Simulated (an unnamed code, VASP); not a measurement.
Te2Mo: VASP beside the unnamed code

INCAR

```
  PREC = Accurate
  ENCUT = 600
  EDIFF = 1E-7
  ISMEAR = 0
  SIGMA = 0.1
  LREAL = False
  LASPH = True
  NELM = 80
  ALGO = Fast
  ISIF = 3
  LWAVE = False
  LCHARG = False
  GGA = PE
  IBRION = 2
  NSW = 80
  EDIFFG = -0.01
```

File KPOINTS:

```
regular mesh
0
Gamma
  6 10 1
```

POSCAR

```
Te2Mo
1.0
    6.3616090156      0.0000000000      0.0000000000
    0.0000000000      3.4804030600      0.0000000000
   -0.0857412231      0.0000000000     36.1758904685
Te Mo
4 2
Direct
    0.0791521300      0.7500000000      0.4434726800
    0.9208478700      0.2500000000      0.5565273200
    0.5707489000      0.2500000000      0.4592964200
    0.4292511000      0.7500000000      0.5407035800
    0.8186524400      0.7500000000      0.5025346300
    0.1813475600      0.2500000000      0.4974653700
```

Input for the unnamed code:

```yaml
crystal:
  lattice:
    - [6.3616090156, 0.0, 0.0]
    - [0.0, 3.48040306, 0.0]
    - [-0.0857412231, 0.0, 36.1758904685]
  atoms:
    - { symbol: Te, position: [0.07915213, 0.75, 0.44347268] }
    - { symbol: Te, position: [0.92084787, 0.25, 0.55652732] }
    - { symbol: Te, position: [0.5707489, 0.25, 0.45929642] }
    - { symbol: Te, position: [0.4292511, 0.75, 0.54070358] }
    - { symbol: Mo, position: [0.81865244, 0.75, 0.50253463] }
    - { symbol: Mo, position: [0.18134756, 0.25, 0.49746537] }
basis:
  ecutwfc: 420
kpoints:
  mp_grid: { grid: [6, 10, 1] }
hamiltonian:
  xc: pbe
scf:
  occupations: { method: gaussian, width: 0.1 }
output:
  forces: true
  stress: true
  eigenvalues: true
relax:
  adjacent_minimum: "off"
  f_tol: 0.01
  max_steps: 60
  cell: { stress_tol: 0.05 }
```

Alike in both runs: task relaxation of cell and atoms; functional PBE; k mesh 6 × 10 × 1; occupations gaussian, width 0.1 eV; no spin polarisation.

|  | VASP | unnamed code |
| --- | --- | --- |
| version | VASP 6.6.1 | unnamed code |
| potentials or method | VASP PAW PBE potentials, release 64 (Te, Mo_sv) | scalar-relativistic, plane waves, PAW |
| plane-wave cutoff (eV) | 600 | 420 |
| valence electrons in the cell | 52 | 92 |

VASP gave:

```
gap on the k mesh at the Fermi level, each at its own relaxed structure (eV)  : none
relaxed volume (Å³/atom)                                                      : 133.80
relaxed length of the cell vector where the two differ most in proportion (Å) : 36.405
```

Question: Which values does the unnamed code return?

Answer: gap on the k mesh at the Fermi level, each at its own relaxed structure (eV): none; relaxed volume (Å³/atom): 133.09; relaxed length of the cell vector where the two differ most in proportion (Å): 36.171.

A gap of «none» marks a metal or a gap that the smearing closes. VASP's potentials hold 52 valence electrons a cell and the unnamed code's 92, so a difference there can come from the potentials and not from the codes.

Spin-orbit coupling is off throughout.

Time and hardware:

|  | VASP | unnamed code |
| --- | --- | --- |
| wall time | not given | 6.3 min |
| run on | 1 core | 1 thread |
| processor | virtual AMD Turin | Arm Neoverse V1 |
| launch command | `mpirun -np 1 vasp_std > vasp.out` | `dft run input.yaml --threads 1 --pin off --max-ram 2560MiB --backend cpu --events-out ev --progress --plain --runs-dir out` |

Each run was timed once on a host shared with other jobs, which can slow it. The unnamed code's time covers its whole relaxation, of 5 steps. The unnamed code was a development build. These times show the scale of the cost.
